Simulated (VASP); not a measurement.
# SiO2 (I-42d) in VASP: notebook

Runs on SiO2. Level: r2SCAN. Tasks: single point, relaxation of cell and atoms.

Program: VASP 6.6.1. These are calculated values, not measurements. Logs are shortened: lines on timing, memory, paths and dates and some standing lists are left out, and cuts for length are marked.

## Step 1: The cell of the first run

Symmetry: I-42d, No. 122, tetragonal system. Conventional cell: a = 4.366 Å, b = 4.366 Å, c = 7.360 Å, α = 90.00°, β = 90.00°, γ = 90.00°. Within 2.1 Å of Si (site symmetry -4) lie 4 O at 1.61 Å. Within 2.1 Å of O (site symmetry 2) lie 2 Si at 1.61 Å.

## Step 2: Single point, r2SCAN

POSCAR

```
SiO2
1.0
   -2.1828266148      2.1828266148      3.6801706085
    2.1828266148     -2.1828266148      3.6801706085
    2.1828266148      2.1828266148     -3.6801706085
Si O
2 4
Direct
    0.0000000000      0.0000000000      0.0000000000
    0.7500000000      0.2500000000      0.5000000000
    0.3750000000      0.2950273391      0.4200273391
    1.0450273391      0.6250000000      0.9200273391
    0.7049726609      0.1250000000      0.0799726609
    0.8750000000     -0.0450273391      0.5799726609
```

INCAR.step1

```
ALGO = Normal
EDIFF = 1E-4
ENCUT = 520
GGA = PE
ISMEAR = 0
LASPH = T
LCHARG = F
LREAL = F
LWAVE = T
NBANDS = 25
NELM = 100
PREC = Accurate
SIGMA = 0.02
```

INCAR.step2

```
ALGO = Normal
EDIFF = 1E-7
ENCUT = 520
ISIF = 2
ISMEAR = 0
ISTART = 1
LASPH = T
LCHARG = F
LMIXTAU = T
LREAL = F
LWAVE = F
METAGGA = R2SCAN
NBANDS = 25
NELM = 100
PREC = Accurate
SIGMA = 0.02
```

KPOINTS

```
k-points
0
Gamma
  8 8 8
```

Potentials or basis: VASP PAW PBE potentials, release 64 (Si, O).

Launch:

```sh
$ cat potpaw_PBE.64/Si/POTCAR potpaw_PBE.64/O/POTCAR > POTCAR
$ cp INCAR.step1 INCAR
$ mpirun -np 1 vasp_std > vasp.out
$ cp INCAR.step2 INCAR
$ mpirun -np 1 vasp_std > vasp.out
```

OUTCAR:

```text
EDIFF = 1E-7
   ENCUT = 520
   ISIF = 2
   ISMEAR = 0
   ISTART = 1
   LASPH = T
   LREAL = F
   METAGGA = R2SCAN
   NELM = 100
   PREC = Accurate

 ion  position               nearest neighbor table
   1  0.000  0.000  0.000-   6 1.61   4 1.61   5 1.61   3 1.61   2 2.85   2 2.85   2 2.85   2 2.85

   2  0.750  0.250  0.500-   5 1.61   4 1.61   3 1.61   6 1.61   1 2.85   1 2.85   1 2.85   1 2.85

   3  0.375  0.295  0.420-   1 1.61   2 1.61
   4  0.045  0.625  0.920-   1 1.61   2 1.61
   5  0.705  0.125  0.080-   2 1.61   1 1.61
   6  0.875  0.955  0.580-   1 1.61   2 1.61

  LATTYP: Found a body centered tetragonal cell.
 ALAT       =     4.3656532296
 C/A-ratio  =     1.6859656115

  Lattice vectors:

 A1 = (  -2.1828266148,   2.1828266148,   3.6801706085)
 A2 = (   2.1828266148,  -2.1828266148,   3.6801706085)
 A3 = (   2.1828266148,   2.1828266148,  -3.6801706085)

Analysis of symmetry for initial positions (statically):
=====================================================================
 Subroutine PRICEL returns:
 Original cell was already a primitive cell.

 Routine SETGRP: Setting up the symmetry group for a
 body centered tetragonal supercell.

 Subroutine GETGRP returns: Found  8 space group operations
 (whereof  4 operations were pure point group operations)
 out of a pool of 16 trial point group operations.

The static configuration has the point symmetry S_4 .
 The point group associated with its full space group is D_2d.

Analysis of symmetry for dynamics (positions and initial velocities):
=====================================================================
 Subroutine PRICEL returns:
 Original cell was already a primitive cell.

 Routine SETGRP: Setting up the symmetry group for a
 body centered tetragonal supercell.

 Subroutine GETGRP returns: Found  8 space group operations
 (whereof  4 operations were pure point group operations)
 out of a pool of 16 trial point group operations.

The dynamic configuration has the point symmetry S_4 .
 The point group associated with its full space group is D_2d.

 Subroutine INISYM returns: Found  8 space group operations
 (whereof  4 operations are pure point group operations),
 and found     1 'primitive' translations

----------------------------------------------------------------------------------------

                                     Primitive cell

  volume of cell :      70.1401

  direct lattice vectors                    reciprocal lattice vectors
    -2.182826615  2.182826615  3.680170609     0.000000000  0.229060795  0.135863266
     2.182826615 -2.182826615  3.680170609     0.229060795  0.000000000  0.135863266
     2.182826615  2.182826615 -3.680170609     0.229060795  0.229060795  0.000000000

  length of vectors
     4.803448737  4.803448737  4.803448737     0.266322502  0.266322502  0.323940883

  position of ions in fractional coordinates (direct lattice)
     0.000000000  0.000000000  0.000000000
     0.750000000  0.250000000  0.500000000
     0.375000000  0.295027339  0.420027339
     0.045027339  0.625000000  0.920027339
     0.704972661  0.125000000  0.079972661
     0.875000000  0.954972661  0.579972661

  ion indices of the primitive-cell ions
   primitive index   ion index
                 1           1
                 2           2
                 3           3
                 4           4
                 5           5
                 6           6

----------------------------------------------------------------------------------------

 KPOINTS: k-points

Automatic generation of k-mesh.
 Grid dimensions read from file:
 generate k-points for:    8    8    8

 Generating k-lattice:

  Cartesian coordinates                     Fractional coordinates (reciprocal lattice)
     0.000000000  0.028632599  0.016982908     0.125000000 -0.000000000  0.000000000
     0.028632599  0.000000000  0.016982908    -0.000000000  0.125000000  0.000000000
     0.028632599  0.028632599  0.000000000     0.000000000  0.000000000  0.125000000

  Length of vectors
     0.033290313  0.033290313  0.040492610

  Shift w.r.t. Gamma in fractional coordinates (k-lattice)
     0.000000000  0.000000000  0.000000000

 Subroutine IBZKPT returns following result:
 ===========================================

 Found     59 irreducible k-points:

 Following reciprocal coordinates:
            Coordinates               Weight
  0.000000  0.000000  0.000000      1.000000
  0.125000  0.000000  0.000000      8.000000
  0.250000  0.000000  0.000000      8.000000
  0.375000  0.000000  0.000000      8.000000
  0.500000  0.000000  0.000000      4.000000
  0.125000  0.125000  0.000000      8.000000
[... 16 lines left out ...]
  0.250000  0.125000  0.125000     16.000000
  0.375000  0.125000  0.125000      8.000000
 [... further k-points ...]
   k-points           NKPTS =     59   k-points in BZ     NKDIM =     59   number of bands    NBANDS=     25
   number of dos      NEDOS =    301   number of ions     NIONS =      6
   total plane-waves  NPLWV =  46656
   dimension x,y,z NGX =    36 NGY =   36 NGZ =   36
   dimension x,y,z NGXF=    72 NGYF=   72 NGZF=   72
   ions per type =               2   4
   NGX,Y,Z   is equivalent  to a cutoff of  12.46, 12.46, 12.46 a.u.
   NGXF,Y,Z  is equivalent  to a cutoff of  24.92, 24.92, 24.92 a.u.
 SYSTEM =  unknown system
   PREC   = accura    normal or accurate (medium, high low for compatibility)
   ISTART =      1    job   : 0-new  1-cont  2-samecut
   ICHARG =      0    charge: 1-file 2-atom 10-const
   ISPIN  =      1    spin polarized calculation?
   LNONCOLLINEAR =      F non collinear calculations
   LSORBIT =      F    spin-orbit coupling
   LASPH  =      T    aspherical Exc in radial PAW
   ENCUT  =  520.0 eV  38.22 Ry    6.18 a.u.   8.93  8.93  8.93*2*pi/ulx,y,z
   NELM   =    100;   NELMIN=  2; NELMDL=  0     # of ELM steps
   EDIFF  = 0.1E-06   stopping-criterion for ELM
   LREAL  =      F    real-space projection
   EDIFFG = 0.1E-05   stopping-criterion for IOM
   NSW    =      0    number of steps for IOM
   IBRION =     -1    ionic relax: 0-MD 1-quasi-New 2-CG
   NFREE  =      0    steps in history (QN), initial steepest desc. (CG)
   ISIF   =      2    stress and relaxation
   ISYM   =      2    0-nonsym 1-usesym 2-fastsym
   POTIM  = 0.5000    time-step for ionic-motion
   TEBEG  =    0.0;   TEEND  =   0.0 temperature during run
   PSTRESS=    0.0 pullay stress
   NELECT =      32.0000    total number of electrons
   NUPDOWN=      -1.0000    fix difference up-down
   EMIN   =  10.00;   EMAX   =-10.00  energy-range for DOS
   EFERMI =   0.00;   METHOD = LEGACY
   ISMEAR =     0;   SIGMA  =   0.02  broadening in eV -4-tet -1-fermi 0-gaus
   EFERMI_NEDOS =   21; number of points for ismear=-14 and -15
   IALGO  =     38    algorithm
   IMIX   =      4    mixing-type and parameters
     AMIX     =   0.40;   BMIX     =  1.00
     AMIX_MAG =   1.60;   BMIX_MAG =  1.00
  volume/ion in A,a.u.               =      11.69        78.89
  Fermi-wavevector in a.u.,A,eV,Ry     =   1.260287  2.381597 21.610440  1.588323
  Thomas-Fermi vector in A             =   2.393804
   LORBIT       =      0    0 simple, 1 ext, 2 COOP (PROOUT), +10 PAW based schemes
   METAGGA = R2SCAN    functional components
   LHFCALC =     F    Hartree Fock is set to
   AEXX    =    0.0000 exact exchange contribution
   IVDW    =     0    specifies the selected vdW correction
   LEPSILON=     F    determine dielectric tensor
   LRPA    =     F    only Hartree local field effects (RPA)
 non-spin polarized calculation
 Gauss-broadening in eV      SIGMA  =   0.02
  energy-cutoff  :      520.00
  volume of cell :       70.14
 maximum number of plane-waves:      1916
   NGX = 17   NGY = 17   NGZ = 17

 number of electron      31.9999996 magnetization

 Free energy of the ion-electron system (eV)
  ---------------------------------------------------
  ext. energy  EPLUGINS =         0.00000000
  ---------------------------------------------------
  free energy    TOTEN  =       -59.12978846 eV

  energy without entropy =      -59.12978846  energy(sigma->0) =      -59.12978846

 E-fermi :   0.9608     XC(G=0): -10.1241

 val. band max:        0.7789749796   @ k =   0.5000   0.5000   0.5000
 cond. band min:       8.0483914139   @ k =   0.0000   0.0000   0.0000
 fundamental gap:      7.2694164343
 Fermi energy:         0.9608454499

 k-point     1 :       0.0000    0.0000    0.0000
  band No.  band energies     occupation
      1     -19.5722      2.00000
      2     -17.2012      2.00000
      3     -17.2012      2.00000
      4     -17.1781      2.00000
      5      -7.4493      2.00000
      6      -4.3925      2.00000
[... 17 lines left out ...]
     24      16.0582      0.00000
     25      16.7801      0.00000

 k-point     2 :       0.1250    0.0000    0.0000
  band No.  band energies     occupation
      1     -19.5102      2.00000
      2     -17.2813      2.00000
      3     -17.2209      2.00000
      4     -17.1788      2.00000
      5      -7.3626      2.00000
      6      -4.4589      2.00000
[... 17 lines left out ...]
     24      16.2964      0.00000
     25      16.8736      0.00000

 k-point     3 :       0.2500    0.0000    0.0000
  band No.  band energies     occupation
      1     -19.3382      2.00000
      2     -17.5070      2.00000
      3     -17.2473      2.00000
      4     -17.1917      2.00000
      5      -7.1335      2.00000
      6      -4.6239      2.00000
[... 17 lines left out ...]
     24      16.3930      0.00000
     25      16.6603      0.00000

 k-point     4 :       0.3750    0.0000    0.0000
  band No.  band energies     occupation
      1     -19.1119      2.00000
      2     -17.7872      2.00000
      3     -17.2609      2.00000
      4     -17.2170      2.00000
      5      -6.8659      2.00000
      6      -4.7824      2.00000
[... 17 lines left out ...]
     24      16.0481      0.00000
     25      16.7896      0.00000

 k-point     5 :       0.5000    0.0000    0.0000
  band No.  band energies     occupation
      1     -18.9844      2.00000
      2     -17.9367      2.00000
      3     -17.2606      2.00000
      4     -17.2332      2.00000
      5      -6.7386      2.00000
      6      -4.8486      2.00000
[... 17 lines left out ...]
     24      15.6657      0.00000
     25      16.8050      0.00000

 k-point     6 :       0.1250    0.1250    0.0000
  band No.  band energies     occupation
      1     -19.4144      2.00000
      2     -17.4006      2.00000
      3     -17.2300      2.00000
      4     -17.2040      2.00000
      5      -7.2166      2.00000
      6      -4.6018      2.00000
[... 17 lines left out ...]
     24      16.3523      0.00000
     25      16.6735      0.00000
[... 393 lines left out ...]
 k-point    21 :       0.5000    0.5000    0.0000
  band No.  band energies     occupation
      1     -18.4117      2.00000
      2     -18.4117      2.00000
      3     -17.3284      2.00000
      4     -17.3284      2.00000
      5      -6.1143      2.00000
      6      -6.1143      2.00000
[... 17 lines left out ...]
     24      14.5975      0.00000
     25      16.3210      0.00000

 k-point    22 :       0.1250    0.1250    0.1250
  band No.  band energies     occupation
      1     -19.1773      2.00000
      2     -17.6505      2.00000
      3     -17.2804      2.00000
      4     -17.2383      2.00000
      5      -6.9714      2.00000
      6      -5.0374      2.00000
[... 17 lines left out ...]
     24      15.9308      0.00000
     25      16.6416      0.00000

 k-point    23 :       0.2500    0.1250    0.1250
  band No.  band energies     occupation
      1     -18.9525      2.00000
      2     -17.8966      2.00000
      3     -17.3033      2.00000
      4     -17.2661      2.00000
      5      -6.7101      2.00000
      6      -5.2263      2.00000
[... 17 lines left out ...]
     24      15.6423      0.00000
     25      16.6134      0.00000

 k-point    24 :       0.3750    0.1250    0.1250
  band No.  band energies     occupation
      1     -18.8181      2.00000
      2     -18.0419      2.00000
      3     -17.3037      2.00000
      4     -17.2844      2.00000
      5      -6.5700      2.00000
      6      -5.3189      2.00000
[... 17 lines left out ...]
     24      15.4587      0.00000
     25      16.7159      0.00000

 [... further k-points ...]

------------------------ aborting loop because EDIFF is reached ----------------------------------------

  FORCE on cell =-STRESS in cart. coord.  units (eV):
  Direction    XX          YY          ZZ          XY          YZ          ZX
  --------------------------------------------------------------------------------------
  -------------------------------------------------------------------------------------
  Total        3.6728642      3.6728642      3.7491477      0.0000000      0.0000000      0.0000000
  in kB       83.8975025     83.8975025     85.6400092      0.0000000      0.0000000      0.0000000
  external PRESSURE =      84.4783381 kB  Pullay stress =       0.0000000 kB

 VOLUME and BASIS-vectors are now :
 -----------------------------------------------------------------------------
  energy-cutoff  :      520.00
  volume of cell :       70.14
      direct lattice vectors                 reciprocal lattice vectors
    -2.182826615  2.182826615  3.680170609     0.000000000  0.229060795  0.135863266
     2.182826615 -2.182826615  3.680170609     0.229060795  0.000000000  0.135863266
     2.182826615  2.182826615 -3.680170609     0.229060795  0.229060795  0.000000000

 POSITION                                       TOTAL-FORCE (eV/Angst)
 -----------------------------------------------------------------------------------
      0.00000      0.00000      0.00000        -0.000000     -0.000000     -0.000000
     -0.00000      2.18283      1.84009        -0.000000     -0.000000      0.000000
      0.74228      1.09141      0.92004         0.020588     -0.000000      0.000000
      3.27424      0.74228     -0.92004        -0.000000      0.020588      0.000000
     -1.09141      1.44055      2.76013        -0.000000     -0.020588     -0.000000
      1.44055      1.09141      4.60021        -0.020588     -0.000000     -0.000000
 -----------------------------------------------------------------------------------
    total drift:                                0.000033      0.000033      0.000004

  FREE ENERGIE OF THE ION-ELECTRON SYSTEM (eV)
  ---------------------------------------------------
  free  energy   TOTEN  =       -59.1297884616 eV

  energy  without entropy=      -59.1297884616  energy(sigma->0) =      -59.12978846
```

Wall time 4.3 min (1 thread of Intel Xeon Platinum 8488C (Sapphire Rapids), shared host); peak memory 0.25 GiB.

Results:

```
Free energy            : -59.1298 eV
Pressure               : 8.4 GPa
Largest force          : 0.021 eV/Å
Band gap on the k mesh : 7.27 eV (least direct gap 7.47 eV)
```

Forces in eV/Å, atoms in the order of the input:
```
Si   0.000  0.000  0.000
Si   0.000  0.000  0.000
O    0.021  0.000  0.000
O    0.000  0.021  0.000
O    0.000 -0.021  0.000
O   -0.021  0.000  0.000
```

Stress tensor (GPa, compression positive):
```
8.39 0.00 0.00
0.00 8.39 0.00
0.00 0.00 8.56
```

Caveat: the cell stands under pressure; the PAW data sets were made with another functional, which shifts forces and pressure a little. A k mesh can miss the band edges.

## Step 3: Single point, r2SCAN

POSCAR is that of step 2.

INCAR.step1

```
SYSTEM = SiO2
  PREC = Accurate
  ENCUT = 520
  ISMEAR = 0
  SIGMA = 0.02
  LREAL = .FALSE.
  LASPH = .TRUE.
  NELM = 100
  NBANDS = 25
  GGA = PE
  ALGO = Normal
  EDIFF = 1E-4
  LWAVE = .TRUE.
  LCHARG = .FALSE.
```

INCAR.step2

```
SYSTEM = SiO2
  PREC = Accurate
  ENCUT = 520
  EDIFF = 1E-6
  ISMEAR = 0
  SIGMA = 0.02
  LREAL = .FALSE.
  LASPH = .TRUE.
  NELM = 100
  ALGO = Normal
  ISIF = 2
  LWAVE = .FALSE.
  LCHARG = .FALSE.
  METAGGA = R2SCAN
  LMIXTAU = .TRUE.
  NBANDS = 25
  ISTART = 1
```

KPOINTS

```
Automatic mesh
0
G
  8 8 8
  0 0 0
```

Potentials or basis: VASP PAW PBE potentials, release 64 (Si, O).

Launch:

```sh
$ cat potpaw_PBE.64/Si/POTCAR potpaw_PBE.64/O/POTCAR > POTCAR
$ cp INCAR.step1 INCAR
$ mpirun -np 1 vasp_std > vasp.out
$ cp INCAR.step2 INCAR
$ mpirun -np 1 vasp_std > vasp.out
```

Run time: 2.5 min. Hardware: 1 thread of Intel Xeon 6975P-C (Granite Rapids), shared host; peak memory 0.25 GiB.

It converged, with:

```
Free energy            : -59.1298 eV
Pressure               : 8.5 GPa
Largest force          : 0.021 eV/Å
Band gap on the k mesh : 7.27 eV (least direct gap 7.47 eV)
```

Forces on the atoms (eV/Å):
```
Si   0.000  0.000  0.000
Si   0.000  0.000  0.000
O    0.021  0.000  0.000
O    0.000  0.021  0.000
O    0.000 -0.021  0.000
O   -0.021  0.000  0.000
```

Stress tensor (GPa, compression positive):
```
8.40 0.00 0.00
0.00 8.40 0.00
0.00 0.00 8.57
```

Levels at points of the mesh, in eV from the valence-band top:
| k point | band 13 | band 14 | band 15 | band 16 | band 17 | band 18 | band 19 | band 20 |
| --- | --- | --- | --- | --- | --- | --- | --- | --- |
| (0.00, 0.00, 0.00) | -1.03 | -0.97 | -0.20 | -0.20 | 7.27 | 9.07 | 12.09 | 12.09 |
| (0.50, 0.00, 0.00) | -1.12 | -0.81 | -0.28 | -0.03 | 9.99 | 10.73 | 11.13 | 11.33 |
| (0.50, 0.50, 0.00) | -0.43 | -0.43 | -0.17 | -0.17 | 11.26 | 11.26 | 11.83 | 11.83 |
| (0.50, 0.50, 0.50) | -1.64 | -1.64 | 0.00 | 0.00 | 9.69 | 9.69 | 10.35 | 10.35 |

Caveat: the cell stands under pressure; the PAW data sets were made with another functional, which shifts forces and pressure a little.

## Step 4: Single point, r2SCAN

This run uses another cell than the first one, of 7.89 Å³/atom.

POSCAR

```
SiO2
1.0
   -1.7389542513      1.7389542513      3.9151970230
    1.7389542513     -1.7389542513      3.9151970230
    1.7389542513      1.7389542513     -3.9151970230
Si O
2 4
Direct
    0.0000000000      0.0000000000      0.0000000000
    0.7500000000      0.2500000000      0.5000000000
    0.3750000000      0.3791648740      0.5041648740
    1.1291648740      0.6250000000      1.0041648740
    0.6208351260      0.1250000000     -0.0041648740
    0.8750000000     -0.1291648740      0.4958351260
```

INCAR.step1

```
ALGO = Normal
EDIFF = 1E-4
ENCUT = 520
GGA = PE
ISMEAR = 0
LASPH = T
LCHARG = F
LREAL = F
LWAVE = T
NBANDS = 25
NELM = 100
PREC = Accurate
SIGMA = 0.02
```

INCAR.step2

```
ALGO = Normal
EDIFF = 1E-7
ENCUT = 520
ISIF = 2
ISMEAR = 0
ISTART = 1
LASPH = T
LCHARG = T
LELF = T
LMIXTAU = T
LREAL = F
LVHAR = T
LWAVE = F
METAGGA = R2SCAN
NBANDS = 25
NELM = 100
PREC = Accurate
SIGMA = 0.02
```

KPOINTS

```
k-points
0
Gamma
  10 10 10
```

Launch:

```sh
$ cat potpaw_PBE.64/Si/POTCAR potpaw_PBE.64/O/POTCAR > POTCAR
$ cp INCAR.step1 INCAR
$ mpirun -np 1 vasp_std > vasp.out
$ cp INCAR.step2 INCAR
$ mpirun -np 1 vasp_std > vasp.out
```

It took 4.2 min on 1 thread of Intel Xeon 6975P-C (Granite Rapids), shared host; peak memory 0.26 GiB.

The run converged. Its results:

* Free energy: -55.7270 eV
* Pressure: 61.0 GPa
* Largest force: 0.054 eV/Å
* Band gap on the k mesh: 6.90 eV (least direct gap 7.26 eV)

Forces in eV/Å, atoms in the order of the input:
```
Si   0.000  0.000  0.000
Si   0.000  0.000  0.000
O    0.054  0.000  0.000
O    0.000  0.054  0.000
O    0.000 -0.054  0.000
O   -0.054  0.000  0.000
```

Stress tensor (GPa, compression positive):
```
60.67  0.00  0.00
 0.00 60.67  0.00
 0.00  0.00 61.62
```

Levels at points of the mesh, in eV from the valence-band top:
| k point | band 12 | band 13 | band 14 | band 15 | band 16 | band 17 | band 18 | band 19 | band 20 | band 21 |
| --- | --- | --- | --- | --- | --- | --- | --- | --- | --- | --- |
| (0.00, 0.00, 0.00) | -1.08 | -1.08 | -1.04 | -0.46 | -0.46 | 7.70 | 7.87 | 9.24 | 9.24 | 15.81 |
| (0.50, 0.00, 0.00) | -3.13 | -1.93 | -1.76 | -1.44 | -0.71 | 10.28 | 10.87 | 10.89 | 11.36 | 14.71 |
| (0.50, 0.50, 0.00) | -2.45 | -0.33 | -0.33 | -0.03 | -0.03 | 11.29 | 11.29 | 12.77 | 12.77 | 14.10 |
| (0.50, 0.50, 0.50) | -2.67 | -1.26 | -1.26 | -0.37 | -0.37 | 6.90 | 6.90 | 10.11 | 10.11 | 13.24 |

Caveat: the cell stands under pressure; the PAW data sets were made with another functional, which shifts forces and pressure a little. A k mesh can miss the band edges.

[end of part 1 of 2]
